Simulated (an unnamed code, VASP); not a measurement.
**Hf31SiO63 in VASP and in the unnamed code**

```
Hf O Si
1.0
    10.32324    0.00000   -0.01007
     0.00000   10.42499    0.00000
    -1.78582    0.00000   10.55519
Hf O Si
31 63 1
Direct
  0.13550 0.22825 0.35393
  0.35464 0.47634 0.39006
  0.36172 0.27065 0.14368
  0.13932 0.02186 0.10400
  0.13934 0.22938 0.85406
  0.36541 0.47929 0.89459
  0.36314 0.26817 0.64664
  0.13125 0.02506 0.60454
  0.13673 0.72855 0.35297
  0.36216 0.97758 0.39541
  0.36359 0.77053 0.14537
  0.13741 0.52100 0.10212
  0.13679 0.72771 0.85478
  0.36714 0.97515 0.89404
  0.34937 0.77666 0.64269
  0.13726 0.52038 0.60389
  0.63525 0.23093 0.35649
  0.85890 0.48390 0.40030
  0.86249 0.27277 0.14977
  0.63876 0.02269 0.10500
  0.64136 0.23087 0.85586
  0.85997 0.47906 0.89597
  0.85802 0.27861 0.65199
  0.63856 0.02108 0.60484
  0.64135 0.72936 0.35527
  0.86061 0.97879 0.39729
  0.86372 0.77163 0.14724
  0.63847 0.52009 0.10628
  0.65104 0.72757 0.86008
  0.86564 0.97892 0.89553
  0.85792 0.76516 0.64591
  0.22451 0.37175 0.48724
  0.27502 0.12091 0.26130
  0.27880 0.12614 0.01085
  0.22265 0.37732 0.23667
  0.03315 0.16370 0.17543
  0.46690 0.41364 0.07446
  0.46369 0.33677 0.32280
  0.03112 0.08677 0.42547
  0.22665 0.37081 0.98811
  0.27599 0.12067 0.76146
  0.27350 0.12777 0.51196
  0.22686 0.37922 0.73692
  0.03143 0.16676 0.67608
  0.46734 0.40953 0.56809
  0.46681 0.33379 0.82544
  0.03438 0.08883 0.92645
  0.22155 0.87202 0.48833
  0.27500 0.62071 0.26065
  0.27814 0.62788 0.01126
  0.22546 0.87790 0.23796
  0.03461 0.66520 0.17410
  0.47049 0.90909 0.07163
  0.46696 0.83564 0.32489
  0.03691 0.58333 0.42276
  0.22738 0.87118 0.98699
  0.27866 0.62261 0.75956
  0.27885 0.62870 0.51209
  0.22513 0.88011 0.73607
  0.03654 0.66540 0.67376
  0.46819 0.90539 0.57355
  0.47035 0.82664 0.81424
  0.03658 0.58551 0.92535
  0.70795 0.38747 0.49912
  0.77364 0.12197 0.26387
  0.77635 0.12845 0.01362
  0.72322 0.37934 0.24627
  0.53320 0.16275 0.17613
  0.96668 0.41408 0.07643
  0.96568 0.33651 0.32774
  0.53037 0.08733 0.42615
  0.72350 0.37100 0.99660
  0.77625 0.11813 0.76202
  0.77173 0.13837 0.51229
  0.73138 0.37203 0.75382
  0.53314 0.16194 0.67599
  0.96362 0.41579 0.57543
  0.97386 0.34174 0.82585
  0.53566 0.08199 0.92427
  0.72008 0.87767 0.48769
  0.77541 0.62113 0.25914
  0.77583 0.62738 0.01745
  0.72474 0.87799 0.23893
  0.53288 0.66144 0.17730
  0.96830 0.91464 0.07635
  0.96650 0.83652 0.32668
  0.53467 0.58085 0.42757
  0.72816 0.86921 0.98899
  0.79440 0.63657 0.78087
  0.78716 0.64042 0.49975
  0.72174 0.87627 0.73774
  0.96273 0.91541 0.57668
  0.97210 0.84112 0.82525
  0.53729 0.58537 0.92010
  0.60339 0.50675 0.57289
```

Alike in both runs: functional PBE; k mesh 1 × 1 × 1; occupations fermi-dirac, width 0.01 eV; no spin polarisation.

The unnamed code relaxed the structure, and its values are those at the end. VASP's run is a single point on that final structure, the one shown.

```csv
,VASP,unnamed code
version,VASP 6.6.1,unnamed code
potentials or method,"VASP PAW PBE potentials, release 64 (Hf_pv, O, Si), cutoff 520 eV",plane-wave PAW DFT
valence electrons in the cell,692,1188
```

```tsv
	VASP	unnamed code	unnamed code less VASP
rms of the force components (eV/Å)	0.040	0.002	-0.0373
```

VASP's potentials hold 692 valence electrons a cell and the unnamed code's 1188, so a difference there can come from the potentials and not from the codes.

Neither program's run includes spin-orbit coupling.

Cost of the runs:

|  | VASP | unnamed code |
| --- | --- | --- |
| wall time | not given | 10 s |
| run on | 1 core | 4 threads |
| processor | AMD EPYC 7R43 (Zen 3) | AMD EPYC 7R13 (Zen 3) |
| GPUs | none | 1 NVIDIA H100 GPU |
| launch command | `mpirun -np 1 vasp_gam > vasp.out` | not recorded |

Each time is that of a single run on a host shared with other jobs, which can slow it. The unnamed code's time covers its whole relaxation, of 9 steps. The unnamed code was a development build.
